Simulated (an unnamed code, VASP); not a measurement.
Ta19W in VASP and in the unnamed code

```
CELL_PARAMETERS angstrom
5.63387 0.00000 0.00000
-1.87796 5.31166 0.00000
0.00000 0.00000 21.20003
ATOMIC_POSITIONS crystal
Ta 0.00000 0.00000 0.28936
Ta 0.00000 0.50000 0.28865
Ta 0.50000 0.00000 0.28865
Ta 0.50000 0.50000 0.28944
Ta 0.25311 0.25311 0.39399
Ta 0.24927 0.75073 0.39199
Ta 0.75073 0.24927 0.39199
Ta 0.74689 0.74689 0.39399
Ta 0.50000 0.00000 0.50000
Ta 0.00000 0.50000 0.50000
Ta 0.00000 0.00000 0.50000
Ta 0.74689 0.74689 0.60601
Ta 0.75073 0.24927 0.60801
Ta 0.24927 0.75073 0.60801
Ta 0.25311 0.25311 0.60601
Ta 0.00000 0.00000 0.71064
Ta 0.00000 0.50000 0.71135
Ta 0.50000 0.00000 0.71135
Ta 0.50000 0.50000 0.71056
W 0.50000 0.50000 0.50000
```

Alike in both runs: functional LDA; k mesh 5 × 5 × 1; occupations methfessel-paxton of order 1, width 0.1 eV; no spin polarisation.

The unnamed code relaxed the structure, and its values are those at the end. VASP's run is a single point on that final structure, the one shown.

|  | VASP | unnamed code |
| --- | --- | --- |
| version | VASP 6.6.1 | unnamed code |
| potentials or method | VASP PAW LDA potentials, release 64 (Ta_pv, W_sv), cutoff 520 eV | scalar-relativistic, plane waves, PAW |
| valence electrons in the cell | 223 | 261 |

|  | VASP | unnamed code | unnamed code less VASP |
| --- | --- | --- | --- |
| gap on the k mesh at the Fermi level (eV) | none | none | - |
| rms of the force components (eV/Å) | 0.023 | 0.017 | -0.0060 |

LDA's correlation is that of Perdew and Zunger in VASP and of Perdew and Wang (1992) in the unnamed code. A gap of «none» marks a metal or a gap that the smearing closes. VASP's potentials hold 223 valence electrons a cell and the unnamed code's 261, so a difference there can come from the potentials and not from the codes. The unnamed code's warnings: vacuum density over bound.

Spin-orbit coupling is off throughout.

Run times:

|  | VASP | unnamed code |
| --- | --- | --- |
| wall time | not given | 75 s |
| run on | 1 core | 4 threads |
| processor | Intel Xeon Platinum 8175M (Skylake/Cascade Lake) | Intel Xeon Platinum 8488C (Sapphire Rapids) |
| launch command | `mpirun -np 1 vasp_std > vasp.out` | `dft run input.yaml --threads 4 --pin off --max-ram 10240MiB --backend cpu --events-out ev --progress --plain --runs-dir out` |

Each run was timed once on a host shared with other jobs, which can slow it. The unnamed code's time covers its whole relaxation, of 4 steps. The unnamed code was a development build. These times show the scale of the cost.
